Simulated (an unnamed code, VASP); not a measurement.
**Ga2Te2Pd: VASP beside the unnamed code**

Contents of INCAR:

```
PREC     = Accurate       # precision mode
ENCUT    = 500            # plane-wave cutoff, eV
EDIFF    = 1E-6           # SCF threshold, eV
ISMEAR   = 0              # smearing method
SIGMA    = 0.1            # smearing width, eV
LREAL    = F              # projectors in reciprocal space
LASPH    = T              # aspherical terms in the spheres
NELM     = 200            # most SCF steps
ALGO     = Normal         # electronic algorithm
ISIF     = 2              # what is computed and relaxed
LWAVE    = F              # write WAVECAR
LCHARG   = T              # write CHGCAR
ISPIN    = 2              # spin polarisation
MAGMOM   = 0 0 0 0 1      # initial moments
LORBIT   = 11             # projections on sites
LMAXMIX  = 4              # l up to which the mixer works
GGA      = PE             # functional
LELF     = T              # ELF
LVHAR    = T            
NBANDS   = 36             # bands
GGA_COMPAT= F
```

Contents of KPOINTS:

```
regular mesh
0
Gamma
  4 4 4
```

The input POSCAR:

```
Ga2Te2Pd
1.0
    5.3625094265      0.0000000000      0.0000000000
    0.0000000000      5.3625094265      0.0000000000
    0.0000000000      0.0000000000      5.1293353384
Ga Te Pd
2 2 1
Direct
    0.0000000000      0.0000000000      0.1820243896
    0.0000000000      0.0000000000      0.6757694052
    0.5000000000      0.0000000000      0.9390239082
    0.0000000000      0.5000000000      0.9390239082
    0.5000000000      0.5000000000      0.8731794087
```

Input for the unnamed code:

```yaml
crystal:
  lattice:
    - [5.3625094265, 0.0, 0.0]
    - [0.0, 5.3625094265, 0.0]
    - [0.0, 0.0, 5.1293353384]
  atoms:
    - { symbol: Ga, position: [0.0, 0.0, 0.1820243896] }
    - { symbol: Ga, position: [0.0, 0.0, 0.6757694052] }
    - { symbol: Te, position: [0.5, 0.0, 0.9390239082] }
    - { symbol: Te, position: [0.0, 0.5, 0.9390239082] }
    - { symbol: Pd, position: [0.5, 0.5, 0.8731794087], spin: 1.0 }
basis:
  ecutwfc: 420
kpoints:
  mp_grid: { grid: [4, 4, 4] }
hamiltonian:
  xc: pbe
scf:
  occupations: { method: gaussian, width: 0.1 }
  lower_state_search: "off"
output:
  forces: true
  stress: true
  eigenvalues: true
  populations: true
magnetization:
  spin_polarized: true
```

Alike in both runs: task single point; functional PBE; k mesh 4 × 4 × 4; occupations gaussian, width 0.1 eV; collinear spin.

```csv
,VASP,unnamed code
version,VASP 6.6.1,unnamed code
potentials or method,"VASP PAW PBE potentials, release 64 (Ga_d, Te, Pd)","scalar-relativistic, plane waves, PAW"
plane-wave cutoff (eV),500,420
valence electrons in the cell,48,76
```

```tsv
	VASP	unnamed code	unnamed code less VASP
gap on the k mesh at the Fermi level (eV)	none	none	-
pressure (GPa)	0.1	0.1	0.00
traceless stress, the component that is largest in VASP (GPa)	-0.38	-0.43	-0.057
rms of the force components (eV/Å)	0.009	0.009	+0.0008
net moment per atom (μB)	0.00	0.00	0.000
```

Atom by atom the forces differ by 0.001 eV/Å (rms over components). A gap of «none» marks a metal or a gap that the smearing closes. The functional is the same, so the differences come from potentials, cutoffs and numerics. VASP's potentials hold 48 valence electrons a cell and the unnamed code's 76, so a difference there can come from the potentials and not from the codes. The unnamed code's warnings: seeded moment not kept.

Neither program's run includes spin-orbit coupling.

Run times:

|  | VASP | unnamed code |
| --- | --- | --- |
| wall time | not given | 29 s |
| run on | 1 core | 1 thread |
| processor | virtual AMD Turin | Intel Xeon Platinum 8488C (Sapphire Rapids) |
| launch command | `mpirun -np 1 vasp_std > vasp.out` | `dft run input.yaml --threads 1 --pin off --max-ram 2560MiB --backend cpu --events-out ev --progress --plain --runs-dir out` |

Each run was timed once on a shared host, so it is rough. A run may also have computed things that aren't shown. The unnamed code was a development build.
